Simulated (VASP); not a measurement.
A run of VASP 6.6.1:

INCAR

```
SYSTEM = Na
PREC     = Accurate       ! precision mode
ENCUT    = 400            ! plane-wave cutoff, eV
EDIFF    = 1E-6           ! SCF threshold, eV
ISMEAR   = 0              ! smearing method
SIGMA    = 0.005          ! smearing width, eV
LREAL    = .False.        ! projectors in reciprocal space
LASPH    = .True.         ! aspherical terms in the spheres
NELM     = 200            ! most SCF steps
ALGO     = Normal         ! electronic algorithm
ISIF     = 2              ! what is computed and relaxed
LWAVE    = .False.        ! write WAVECAR
LCHARG   = .True.         ! write CHGCAR
ISPIN    = 2              ! spin polarisation
MAGMOM   = 0.5            ! initial moments
LORBIT   = 11             ! projections on sites
LELF     = .True.         ! ELF
LVHAR    = .True.       
NBANDS   = 14             ! bands
GGA_COMPAT= .False.      
NELMDL   = -8
```

KPOINTS

```
regular mesh
0
Gamma
  1 1 1
  0 0 0
```

File POSCAR:

```
Na
1.0
   10.5000000000      0.0000000000      0.0000000000
    0.0000000000     11.0000000000      0.0000000000
    0.0000000000      0.0000000000     11.5000000000
Na
1
Direct
    0.5000000000      0.5045454500      0.5000000000
```

Potentials or basis: VASP PAW LDA potentials, release 64 (Na_pv).

The run is started by

```sh
$ cat potpaw_LDA.64/Na_pv/POTCAR > POTCAR
$ mpirun -np 1 vasp_gam > vasp.out
```

Hardware: 1 thread of Intel Xeon 8481C, on a shared host.

Question: Estimate the wall time of this run.

Answer: Run time: 80 s on 1 thread of Intel Xeon 8481C (shared host), peak memory 0.64 GiB. Counts: scf iterations 25, k points 1.
